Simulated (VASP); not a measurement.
# Se (P3_221) in VASP: notebook

Runs on Se. Level: LDA. Tasks: single point.

Program: VASP 6.6.1. These are calculated values, not measurements. Logs are shortened: lines on timing, memory, paths and dates and some standing lists are left out, and cuts for length are marked.

## Step 1: The cell of the first run

Symmetry: P3_221, No. 154, trigonal system. The conventional cell has a = 4.355 Å, b = 4.355 Å, c = 4.949 Å, α = 90.00°, β = 90.00°, γ = 120.00°. Se (site symmetry 2) has 2 Se at 2.32 Å within 3.1 Å.

## Step 2: Single point, LDA

File INCAR:

```
  PREC = Accurate
  ENCUT = 520
  EDIFF = 1E-7
  ISMEAR = -1
  SIGMA = 0.03
  LREAL = F
  LASPH = T
  NELM = 80
  ALGO = Normal
  ISIF = 2
  LWAVE = F
  LCHARG = F
  GGA = CA
  NBANDS = 16
```

File KPOINTS:

```
regular mesh
0
Gamma
  8 8 6
```

File POSCAR:

```
Se
1.0
    4.3551696776      0.0000000000      0.0000000000
   -2.1775848388      3.7716875786      0.0000000000
    0.0000000000      0.0000000000      4.9494500000
Se
3
Direct
    0.2170000000      0.0000000000      0.1666666667
    0.0000000000      0.2170000000      0.8333333333
    0.7830000000      0.7830000000      0.5000000000
```

Potentials or basis: VASP PAW LDA potentials, release 64 (Se).

Launch:

```
$ cat potpaw_LDA.64/Se/POTCAR > POTCAR
$ mpirun -np 1 vasp_std > vasp.out
```

OUTCAR:

```text
PREC = Accurate
   ENCUT = 520
   EDIFF = 1E-7
   ISMEAR = -1
   LREAL = F
   LASPH = T
   NELM = 80
   ISIF = 2
   GGA = CA

 ion  position               nearest neighbor table
   1  0.217  0.000  0.167-   3 2.32   2 2.32
   2  0.000  0.217  0.833-   3 2.32   1 2.32
   3  0.783  0.783  0.500-   1 2.32   2 2.32

  LATTYP: Found a hexagonal cell.
 ALAT       =     4.3551696776
 C/A-ratio  =     1.1364539998

  Lattice vectors:

 A1 = (   4.3551696776,   0.0000000000,   0.0000000000)
 A2 = (  -2.1775848388,   3.7716875786,   0.0000000000)
 A3 = (   0.0000000000,   0.0000000000,   4.9494500000)

Analysis of symmetry for initial positions (statically):
=====================================================================
 Subroutine PRICEL returns:
 Original cell was already a primitive cell.

 Routine SETGRP: Setting up the symmetry group for a
 hexagonal supercell.

 Subroutine GETGRP returns: Found  6 space group operations
 (whereof  2 operations were pure point group operations)
 out of a pool of 24 trial point group operations.

The static configuration has the point symmetry C_2 .
 The point group associated with its full space group is D_3 .

Analysis of symmetry for dynamics (positions and initial velocities):
=====================================================================
 Subroutine PRICEL returns:
 Original cell was already a primitive cell.

 Routine SETGRP: Setting up the symmetry group for a
 hexagonal supercell.

 Subroutine GETGRP returns: Found  6 space group operations
 (whereof  2 operations were pure point group operations)
 out of a pool of 24 trial point group operations.

The dynamic configuration has the point symmetry C_2 .
 The point group associated with its full space group is D_3 .

 Subroutine INISYM returns: Found  6 space group operations
 (whereof  2 operations are pure point group operations),
 and found     1 'primitive' translations

----------------------------------------------------------------------------------------

                                     Primitive cell

  volume of cell :      81.3013

  direct lattice vectors                    reciprocal lattice vectors
     4.355169678  0.000000000  0.000000000     0.229612179  0.132566653  0.000000000
    -2.177584839  3.771687579  0.000000000     0.000000000  0.265133307  0.000000000
     0.000000000  0.000000000  4.949450000     0.000000000  0.000000000  0.202042651

  length of vectors
     4.355169678  4.355169678  4.949450000     0.265133307  0.265133307  0.202042651

  position of ions in fractional coordinates (direct lattice)
     0.217000000  0.000000000  0.166666667
     0.000000000  0.217000000  0.833333333
     0.783000000  0.783000000  0.500000000

  ion indices of the primitive-cell ions
   primitive index   ion index
                 1           1
                 2           2
                 3           3

----------------------------------------------------------------------------------------

 KPOINTS: regular mesh

Automatic generation of k-mesh.
 Grid dimensions read from file:
 generate k-points for:    8    8    6

 Generating k-lattice:

  Cartesian coordinates                     Fractional coordinates (reciprocal lattice)
     0.028701522  0.016570832  0.000000000     0.125000000  0.000000000  0.000000000
     0.000000000  0.033141663  0.000000000     0.000000000  0.125000000  0.000000000
     0.000000000  0.000000000  0.033673775     0.000000000  0.000000000  0.166666667

  Length of vectors
     0.033141663  0.033141663  0.033673775

  Shift w.r.t. Gamma in fractional coordinates (k-lattice)
     0.000000000  0.000000000  0.000000000

 Subroutine IBZKPT returns following result:
 ===========================================

 Found     50 irreducible k-points:

 Following reciprocal coordinates:
            Coordinates               Weight
  0.000000  0.000000  0.000000      1.000000
  0.125000 -0.000000  0.000000      6.000000
  0.250000 -0.000000  0.000000      6.000000
  0.375000  0.000000  0.000000      6.000000
[... 42 lines left out ...]

  energy without entropy =      -12.25768172  energy(sigma->0) =      -12.25768172

 E-fermi :   3.2463     XC(G=0):  -9.1791

 val. band max:        2.7449446566   @ k =   0.5000  -0.0000   0.5000
 cond. band min:       3.7578763700   @ k =   0.3750   0.2500   0.5000
 fundamental gap:      1.0129317133
 Fermi energy:         3.2463358990

 k-point     1 :       0.0000    0.0000    0.0000
  band No.  band energies     occupation
      1     -13.4321      2.00000
      2      -9.1233      2.00000
      3      -9.1233      2.00000
      4      -1.2625      2.00000
      5      -1.2625      2.00000
      6      -1.0803      2.00000
[... 8 lines left out ...]
     15       8.9480      0.00000
     16      11.0284      0.00000

 k-point     2 :       0.1250   -0.0000    0.0000
  band No.  band energies     occupation
      1     -13.3761      2.00000
      2      -9.1719      2.00000
      3      -9.1145      2.00000
      4      -1.7675      2.00000
      5      -1.4571      2.00000
      6      -0.8884      2.00000
[... 8 lines left out ...]
     15       9.4832      0.00000
     16      10.9491      0.00000

 k-point     3 :       0.2500   -0.0000    0.0000
  band No.  band energies     occupation
      1     -13.2313      2.00000
      2      -9.3088      2.00000
      3      -9.0929      2.00000
      4      -2.3117      2.00000
      5      -1.7824      2.00000
      6      -0.8800      2.00000
[... 8 lines left out ...]
     15      10.4684      0.00000
     16      11.3599      0.00000

 k-point     4 :       0.3750    0.0000    0.0000
  band No.  band energies     occupation
      1     -13.0696      2.00000
      2      -9.4770      2.00000
      3      -9.0707      2.00000
      4      -2.6020      2.00000
      5      -2.0302      2.00000
      6      -0.8529      2.00000
[... 8 lines left out ...]
     15      11.4504      0.00000
     16      12.3244      0.00000
[... 324 lines left out ...]
 k-point    22 :       0.3750    0.1250    0.1667
  band No.  band energies     occupation
      1     -12.8706      2.00000
      2     -10.2427      2.00000
      3      -8.4683      2.00000
      4      -2.6566      2.00000
      5      -2.4686      2.00000
      6      -0.8353      2.00000
[... 8 lines left out ...]
     15      11.5737      0.00000
     16      12.4034      0.00000

 k-point    23 :      -0.1250    0.5000    0.1667
  band No.  band energies     occupation
      1     -12.8715      2.00000
      2     -10.2318      2.00000
      3      -8.4895      2.00000
      4      -2.6210      2.00000
      5      -2.4217      2.00000
      6      -0.7305      2.00000
[... 8 lines left out ...]
     15      11.2254      0.00000
     16      12.0815      0.00000

 k-point    24 :       0.2500    0.2500    0.1667
  band No.  band energies     occupation
      1     -12.8725      2.00000
      2     -10.2296      2.00000
      3      -8.4857      2.00000
      4      -2.6826      2.00000
      5      -2.4057      2.00000
      6      -0.6771      2.00000
[... 8 lines left out ...]
     15      11.2413      0.00000
     16      12.1922      0.00000

 [... further k-points ...]
[... 5 lines left out ...]
  --------------------------------------------------------------------------------------
  -------------------------------------------------------------------------------------
  Total        0.4403598      0.4403598      1.6083750     -0.0000000     -0.0000000      0.0000000
  in kB        8.6780176      8.6780176     31.6956874     -0.0000000     -0.0000000      0.0000000
  external PRESSURE =      16.3505742 kB  Pullay stress =       0.0000000 kB

 VOLUME and BASIS-vectors are now :
 -----------------------------------------------------------------------------
  energy-cutoff  :      520.00
  volume of cell :       81.30
      direct lattice vectors                 reciprocal lattice vectors
     4.355169678  0.000000000  0.000000000     0.229612179  0.132566653  0.000000000
    -2.177584839  3.771687579  0.000000000     0.000000000  0.265133307  0.000000000
     0.000000000  0.000000000  4.949450000     0.000000000  0.000000000  0.202042651

 POSITION                                       TOTAL-FORCE (eV/Angst)
 -----------------------------------------------------------------------------------
      0.94507      0.00000      0.82491         0.977476     -0.000000     -0.000000
     -0.47254      0.81846      4.12454        -0.488738      0.846519      0.000000
      1.70505      2.95323      2.47472        -0.488738     -0.846519      0.000000
 -----------------------------------------------------------------------------------
    total drift:                               -0.000000     -0.000000     -0.000000

  FREE ENERGIE OF THE ION-ELECTRON SYSTEM (eV)
  ---------------------------------------------------
  free  energy   TOTEN  =       -12.2576817199 eV

  energy  without entropy=      -12.2576817186  energy(sigma->0) =      -12.25768172
```

Run time: 38 s. Hardware: 1 thread of Intel Xeon (Emerald Rapids), shared host; peak memory 0.19 GiB.

Results:

| Item | Value |
| --- | --- |
| Free energy | -12.2577 eV |
| Pressure | 1.6 GPa |
| Largest force | 0.977 eV/Å |
| Band gap on the k mesh | 1.01 eV (least direct gap 1.07 eV) |

Forces in eV/Å, atoms in the order of the input:
```
Se   0.977  0.000  0.000
Se  -0.489  0.847  0.000
Se  -0.489 -0.847  0.000
```

Stress tensor (GPa, compression positive):
```
0.87 0.00 0.00
0.00 0.87 0.00
0.00 0.00 3.17
```

A k mesh can miss the band edges.

## Step 3: Single point, LDA (27.37 Å³/atom)

This run uses another cell than the first one, of 27.37 Å³/atom.

File INCAR:

```
SYSTEM = Se
ALGO = Normal
EDIFF = 1E-6
ENCUT = 520
GGA = CA
ISIF = 2
ISMEAR = -1
LASPH = .True.
LCHARG = .True.
LELF = .True.
LREAL = .False.
LVHAR = .True.
LWAVE = .False.
NBANDS = 16
NELM = 60
PREC = Accurate
SIGMA = 0.03
```

File KPOINTS:

```
k-points
0
Gamma
  8 8 6
  0 0 0
```

File POSCAR:

```
Se
1.0
    4.3696387861      0.0000000000      0.0000000000
   -2.1848193931      3.7842181942      0.0000000000
    0.0000000000      0.0000000000      4.9658934763
Se
3
Direct
    0.2170000000      0.0000000000      0.1666666667
    0.0000000000      0.2170000000      0.8333333333
    0.7830000000      0.7830000000      0.5000000000
```

Potentials or basis: VASP PAW LDA potentials, release 64 (Se).

Launch:

```
$ cat potpaw_LDA.64/Se/POTCAR > POTCAR
$ mpirun -np 1 vasp_std > vasp.out
```

Wall time 23 s (1 thread of Intel Xeon 8481C, shared host); peak memory 0.19 GiB.

The run converged. Its results:

```
Free energy            : -12.2644 eV
Pressure               : 1.0 GPa
Largest force          : 0.857 eV/Å
Band gap on the k mesh : 1.00 eV (least direct gap 1.06 eV)
```

Forces in eV/Å, atoms in the order of the input:
```
Se   0.857  0.000  0.000
Se  -0.429  0.742  0.000
Se  -0.429 -0.742  0.000
```

Stress tensor (GPa, compression positive):
```
0.38 0.00 0.00
0.00 0.38 0.00
0.00 0.00 2.28
```

Levels at points of the mesh, in eV from the valence-band top:
```tsv
k point	band 6	band 7	band 8	band 9	band 10	band 11	band 12	band 13
(0.00, 0.00, 0.00)	-3.77	-2.14	-2.14	-0.38	1.95	1.95	2.36	5.72
(0.50, 0.00, 0.00)	-3.43	-2.96	-1.94	-1.04	1.96	2.51	4.22	5.23
(0.00, 0.00, 0.50)	-3.46	-1.55	-1.55	-1.18	1.22	1.30	1.30	6.05
(0.50, 0.00, 0.50)	-4.34	-1.86	-1.41	0.00	1.46	2.72	3.08	6.05
```

## Step 4: Single point, LDA (26.56 Å³/atom)

This run uses another cell than the first one, of 26.56 Å³/atom.

File INCAR:

```
PREC = Accurate ; ENCUT = 520
EDIFF = 1E-6 ; ISMEAR = -1
SIGMA = 0.03 ; LREAL = False
LASPH = True ; NELM = 100
ALGO = Normal ; ISIF = 2
LWAVE = False ; LCHARG = False
GGA = CA ; NBANDS = 16
```

File KPOINTS:

```
regular mesh
0
Gamma
  8 8 6
```

File POSCAR:

```
Se
1.0
    4.3259394702      0.0000000000      0.0000000000
   -2.1629697351      3.7463734764      0.0000000000
    0.0000000000      0.0000000000      4.9162312139
Se
3
Direct
    0.2170000000      0.0000000000      0.1666666667
    0.0000000000      0.2170000000      0.8333333333
    0.7830000000      0.7830000000      0.5000000000
```

Launch:

```
$ cat potpaw_LDA.64/Se/POTCAR > POTCAR
$ mpirun -np 1 vasp_std > vasp.out
```

Wall time 14 s (1 thread of Intel Xeon 8481C, shared host); peak memory 0.19 GiB.

Results (log left out):

* Free energy: -12.2343 eV
* Pressure: 3.0 GPa
* Largest force: 1.231 eV/Å
* Band gap on the k mesh: 1.03 eV (least direct gap 1.10 eV)

Forces in eV/Å, atoms in the order of the input:
```
Se   1.231  0.000  0.000
Se  -0.616  1.066  0.000
Se  -0.616 -1.066  0.000
```

Stress tensor (GPa, compression positive):
```
1.92 0.00 0.00
0.00 1.92 0.00
0.00 0.00 5.13
```

Levels at points of the mesh, in eV from the valence-band top:
| k point | band 6 | band 7 | band 8 | band 9 | band 10 | band 11 | band 12 | band 13 |
| --- | --- | --- | --- | --- | --- | --- | --- | --- |
| (0.00, 0.00, 0.00) | -3.93 | -2.27 | -2.27 | -0.42 | 1.99 | 1.99 | 2.36 | 5.78 |
| (0.50, 0.00, 0.00) | -3.58 | -3.08 | -2.03 | -1.11 | 1.98 | 2.54 | 4.36 | 5.14 |
| (0.00, 0.00, 0.50) | -3.57 | -1.66 | -1.66 | -1.26 | 1.20 | 1.28 | 1.28 | 5.94 |
| (0.50, 0.00, 0.50) | -4.49 | -1.98 | -1.51 | 0.00 | 1.49 | 2.74 | 3.15 | 6.03 |

Caveat: forces of over 1 eV/Å act on the atoms, so gaps and moduli don't describe the material at rest. A k mesh can miss the band edges.

## Step 5: Single point, LDA (25.47 Å³/atom)

This run uses another cell than the first one, of 25.47 Å³/atom.

File INCAR:

```
PREC = Accurate ; ENCUT = 520
EDIFF = 1E-6 ; ISMEAR = -1
SIGMA = 0.03 ; LREAL = F
LASPH = T ; NELM = 100
ALGO = Normal ; ISIF = 2
LWAVE = F ; LCHARG = F
NBANDS = 16
```

KPOINTS is that of step 4.

File POSCAR:

```
Se
1.0
    4.2662637173      0.0000000000      0.0000000000
   -2.1331318586      3.6946927584      0.0000000000
    0.0000000000      0.0000000000      4.8484124658
Se
3
Direct
    0.2170000000      0.0000000000      0.1666666667
    0.0000000000      0.2170000000      0.8333333333
    0.7830000000      0.7830000000      0.5000000000
```

Launch:

```
$ cat potpaw_LDA.64/Se/POTCAR > POTCAR
$ mpirun -np 1 vasp_std > vasp.out
```

It took 26 s on 1 thread of Intel Xeon 8481C, shared host; peak memory 0.18 GiB.

Results (log left out):

| Quantity | Value |
| --- | --- |
| Free energy | -12.1426 eV |
| Pressure | 6.2 GPa |
| Largest force | 1.795 eV/Å |
| Band gap on the k mesh | 1.08 eV (least direct gap 1.14 eV) |

Forces on the atoms (eV/Å):
```
Se   1.795  0.000  0.000
Se  -0.898  1.555  0.000
Se  -0.898 -1.555  0.000
```

Stress tensor (GPa, compression positive):
```
4.39 0.00 0.00
0.00 4.39 0.00
0.00 0.00 9.69
```

Levels at points of the mesh, in eV from the valence-band top:
| k point | band 5 | band 6 | band 7 | band 8 | band 9 | band 10 | band 11 | band 12 | band 13 | band 14 |
| --- | --- | --- | --- | --- | --- | --- | --- | --- | --- | --- |
| (0.00, 0.00, 0.00) | -4.20 | -4.16 | -2.46 | -2.46 | -0.49 | 2.04 | 2.04 | 2.36 | 5.85 | 6.03 |
| (0.50, 0.00, 0.00) | -5.19 | -3.80 | -3.24 | -2.16 | -1.20 | 1.99 | 2.58 | 4.56 | 5.00 | 7.39 |
| (0.00, 0.00, 0.50) | -3.74 | -3.74 | -1.82 | -1.82 | -1.38 | 1.18 | 1.24 | 1.24 | 5.79 | 7.08 |
| (0.50, 0.00, 0.50) | -4.96 | -4.70 | -2.15 | -1.65 | 0.00 | 1.54 | 2.76 | 3.23 | 6.02 | 7.75 |

Caveat: the stress differs along the axes, from 4 to 10 GPa; forces of over 1 eV/Å act on the atoms, so gaps and moduli don't describe the material at rest.

## Step 6: Single point, LDA (26.02 Å³/atom)

This run uses another cell than the first one, of 26.02 Å³/atom.

File INCAR:

```
SYSTEM = Se
PREC     = Accurate       ! precision mode
ENCUT    = 520            ! plane-wave cutoff, eV
EDIFF    = 1E-7           ! SCF threshold, eV
ISMEAR   = -1             ! smearing method
SIGMA    = 0.03           ! smearing width, eV
LREAL    = .False.        ! projectors in reciprocal space
LASPH    = .True.         ! aspherical terms in the spheres
NELM     = 100            ! most SCF steps
ALGO     = Normal         ! electronic algorithm
ISIF     = 2              ! what is computed and relaxed
LWAVE    = .False.        ! write WAVECAR
LCHARG   = .True.         ! write CHGCAR
LELF     = .True.         ! ELF
LVHAR    = .True.       
NBANDS   = 16             ! bands
```

File KPOINTS:

```
regular mesh
0
Gamma
  8 8 6
  0 0 0
```

File POSCAR:

```
Se
1.0
    4.2963088179      0.0000000000      0.0000000000
   -2.1481544089      3.7207125788      0.0000000000
    0.0000000000      0.0000000000      4.8825573405
Se
3
Direct
    0.2170000000      0.0000000000      0.1666666667
    0.0000000000      0.2170000000      0.8333333333
    0.7830000000      0.7830000000      0.5000000000
```

Potentials or basis: VASP PAW LDA potentials, release 64 (Se).

Launch:

```
$ cat potpaw_LDA.64/Se/POTCAR > POTCAR
$ mpirun -np 1 vasp_std > vasp.out
```

Run time: 29 s. Hardware: 1 thread of Intel Xeon 8481C, shared host; peak memory 0.18 GiB.

The run converged. Its results:

```
Free energy            : -12.1965 eV
Pressure               : 4.5 GPa
Largest force          : 1.504 eV/Å
Band gap on the k mesh : 1.05 eV (least direct gap 1.12 eV)
```

Forces on the atoms (eV/Å):
```
Se   1.504  0.000  0.000
Se  -0.752  1.302  0.000
Se  -0.752 -1.302  0.000
```

Stress tensor (GPa, compression positive):
```
3.09 0.00 0.00
0.00 3.09 0.00
0.00 0.00 7.28
```

Levels at points of the mesh, in eV from the valence-band top:
```
           k point  band 5  band 6  band 7  band 8  band 9  band 10  band 11  band 12  band 13  band 14
(0.00, 0.00, 0.00)   -4.14   -4.04   -2.37   -2.37   -0.46     2.01     2.01     2.36     5.81     6.09
(0.50, 0.00, 0.00)   -5.08   -3.68   -3.16   -2.09   -1.15     1.99     2.56     4.46     5.07     7.38
(0.00, 0.00, 0.50)   -3.65   -3.65   -1.74   -1.74   -1.32     1.19     1.26     1.26     5.87     7.13
(0.50, 0.00, 0.50)   -4.84   -4.59   -2.07   -1.58    0.00     1.52     2.75     3.19     6.02     7.74
```

Caveat: the cell stands under pressure; forces of over 1 eV/Å act on the atoms, so gaps and moduli don't describe the material at rest.

## Step 7: The runs side by side

```tsv
cell	gap on the mesh (eV)	pressure (GPa)	largest force (eV/Å)
a = 4.355, b = 4.355, c = 4.949 Å, angles 90.0, 90.0, 120.0°, 3 atoms	1.01	1.6	0.98
a = 4.370, b = 4.370, c = 4.966 Å, angles 90.0, 90.0, 120.0°, 3 atoms	1.00	1.0	0.86
a = 4.326, b = 4.326, c = 4.916 Å, angles 90.0, 90.0, 120.0°, 3 atoms	1.03	3.0	1.23
a = 4.266, b = 4.266, c = 4.848 Å, angles 90.0, 90.0, 120.0°, 3 atoms	1.08	6.2	1.80
a = 4.296, b = 4.296, c = 4.883 Å, angles 90.0, 90.0, 120.0°, 3 atoms	1.05	4.5	1.50
```

Alike in all rows: task single point; level LDA; potentials or basis VASP PAW LDA potentials, release 64 (Se); no spin polarisation; k mesh 8 × 8 × 6; cutoff (eV) 520; smearing fermi-dirac 0.03 eV.

Caveats: forces of over 1 eV/Å act on the atoms, so gaps and moduli don't describe the material at rest (at least some runs); the stress differs along the axes, from 4 to 10 GPa (at least some runs); the cell stands under pressure (at least some runs).

Absolute energies hang on the potentials; compare differences alone.
